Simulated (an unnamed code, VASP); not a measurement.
## SiO2: VASP beside the unnamed code

```
Si O
1.0
     2.51557   -2.51581   -3.68713
     2.51491   -2.51391    3.68545
    -5.02786   -5.02706   -0.00081
Si O
4 8
Direct
  0.99998 0.99998 0.99999
  0.50005 0.49995 0.49998
  0.49998 0.00000 0.75000
  0.00004 0.50001 0.25002
  0.45427 0.20383 0.57881
  0.95426 0.70387 0.07887
  0.79580 0.04606 0.82913
  0.29589 0.54603 0.32910
  0.29577 0.04628 0.92085
  0.79588 0.54626 0.42092
  0.45405 0.70386 0.67115
  0.95403 0.20387 0.17118
```

Change from the starting cell: cell x2, atoms moved at random (sigma 0.1 Å) and cell strained at random (1.5 %), then relaxed without symmetry.

Alike in both runs: functional PBE; k mesh 4 × 4 × 2; occupations gaussian, width 0.1 eV; no spin polarisation.

The unnamed code relaxed the structure, and its values are those at the end. VASP's run is a single point on that final structure, the one shown.

```csv
,VASP,unnamed code
version,VASP 6.6.1,unnamed code
potentials or method,"VASP PAW PBE potentials, release 64 (Si, O)","scalar-relativistic, plane waves, PAW"
plane-wave cutoff (eV),520,420
valence electrons in the cell,64,64
```

|  | VASP | unnamed code | unnamed code less VASP |
| --- | --- | --- | --- |
| gap on the k mesh at the Fermi level (eV) | 5.73 | 5.73 | +0.001 |
| least direct gap on the mesh (eV) | 5.73 | 5.73 | +0.001 |
| pressure (GPa) | 0.1 | 0.0 | -0.09 |

With one functional, cell and mesh, what is left measures potentials, basis and numerics.

The k mesh is coarse, so the values compare programs but aren't converged.

Cost of the runs:

- unnamed code: 234 s of wall time on 1 thread of an AMD EPYC (Zen 3), started by `dft run input.yaml --threads 1 --pin off --max-ram 2560MiB --backend cpu --events-out ev --progress --plain --runs-dir out`.

Each run was timed once on a host shared with other jobs, which can slow it. The unnamed code's time covers its whole relaxation, of 7 steps. The unnamed code was a development build. These times show the scale of the cost.
